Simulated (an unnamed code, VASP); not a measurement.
**In3TeMo3: VASP beside the unnamed code**

```
In Te Mo
1.0
     5.61865    0.00000    0.00000
     0.00000    5.61865    0.00000
     0.00000    0.00000    5.61865
In Te Mo
3 1 3
Direct
  0.50000 0.00000 0.50000
  0.50000 0.50000 0.00000
  0.00000 0.50000 0.50000
  0.50000 0.50000 0.50000
  0.00000 0.50000 0.00000
  0.00000 0.00000 0.50000
  0.50000 0.00000 0.00000
```

Change from the starting cell: species swapped into the Mg3NF3 type (Pm-3m, No. 221).

Alike in both runs: functional PBE; k mesh 3 × 3 × 3; occupations gaussian, width 0.2 eV; no spin polarisation.

The unnamed code relaxed the structure, and its values are those at the end. VASP's run is a single point on that final structure, the one shown.

|  | VASP | unnamed code |
| --- | --- | --- |
| version | VASP 6.6.1 | unnamed code |
| potentials or method | VASP PAW PBE potentials, release 64 (In_d, Te, Mo_sv) | scalar-relativistic, plane waves, PAW |
| plane-wave cutoff (eV) | 500 | 420 |
| valence electrons in the cell | 87 | 97 |

The unnamed code gave:

```
gap on the k mesh at the Fermi level (eV) : none
pressure (GPa)                            : 0.1
```

Task: Estimate VASP's values.

Result: gap on the k mesh at the Fermi level (eV): none; pressure (GPa): 0.2.

A gap of «none» marks a metal or a gap that the smearing closes. With one functional, cell and mesh, what is left measures potentials, basis and numerics. VASP's potentials hold 87 valence electrons a cell and the unnamed code's 97, so a difference there can come from the potentials and not from the codes.

The k mesh is coarse, so the values compare programs but aren't converged. Neither program's run includes spin-orbit coupling.

Run times:

- unnamed code: 22 s of wall time on 1 thread of an Arm Neoverse V2, started by `dft run input.yaml --threads 1 --pin off --max-ram 2560MiB --backend cpu --events-out ev --progress --plain --runs-dir out`.

Each run was timed once on a shared host, so it is rough. The unnamed code's time covers its whole relaxation, of 7 steps. The unnamed code was a development build. These times show the scale of the cost.
